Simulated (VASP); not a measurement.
Input of a VASP 6.6.1 run:

Contents of POSCAR:

```
InAs
1.0
   -0.0641454977      3.0515367848      3.0515367848
    3.0515367848     -0.0641454977      3.0515367848
    3.0515367848      3.0515367848     -0.0641454977
In As
1 1
Direct
   -0.0017193321     -0.0017193321     -0.0017193321
    0.2517193321      0.2517193321      0.2517193321
```

INCAR.step1

```
  ALGO = Normal
  EDIFF = 1E-4
  ENCUT = 520
  GGA = PE
  ISMEAR = -1
  LASPH = T
  LCHARG = F
  LREAL = F
  LWAVE = T
  NBANDS = 16
  NELM = 80
  PREC = Accurate
  SIGMA = 0.02
```

File INCAR.step2:

```
  ALGO = Normal
  EDIFF = 1E-6
  ENCUT = 520
  ISIF = 2
  ISMEAR = -1
  ISTART = 1
  LASPH = T
  LCHARG = F
  LMIXTAU = T
  LREAL = F
  LWAVE = F
  METAGGA = R2SCAN
  NBANDS = 16
  NELM = 80
  PREC = Accurate
  SIGMA = 0.02
```

KPOINTS

```
k-points
0
Gamma
  8 8 8
```

Potentials or basis: VASP PAW PBE potentials, release 64 (In_d, As).

Launch:

```bash
$ cat potpaw_PBE.64/In_d/POTCAR potpaw_PBE.64/As/POTCAR > POTCAR
$ cp INCAR.step1 INCAR
$ mpirun -np 1 vasp_std > vasp.out
$ cp INCAR.step2 INCAR
$ mpirun -np 1 vasp_std > vasp.out
```

(1) What does it give for the band gap on the k mesh?

(2) Estimate the largest force.

Answers

(1) 0.21 eV.

(2) 0.006 eV/Å.

Caveat: the cell differs from its parent crystal (epitaxial 111 strain +2.0%); the PAW data sets were made with another functional, which shifts forces and pressure a little; spin-orbit coupling is left out, which moves the levels of the heavy elements.

Run time: the r2SCAN single point behind this (2 atoms in its input) took 3.7 min of wall time on one MPI rank of Intel Xeon 8259CL. The host was shared, so the time is rough.
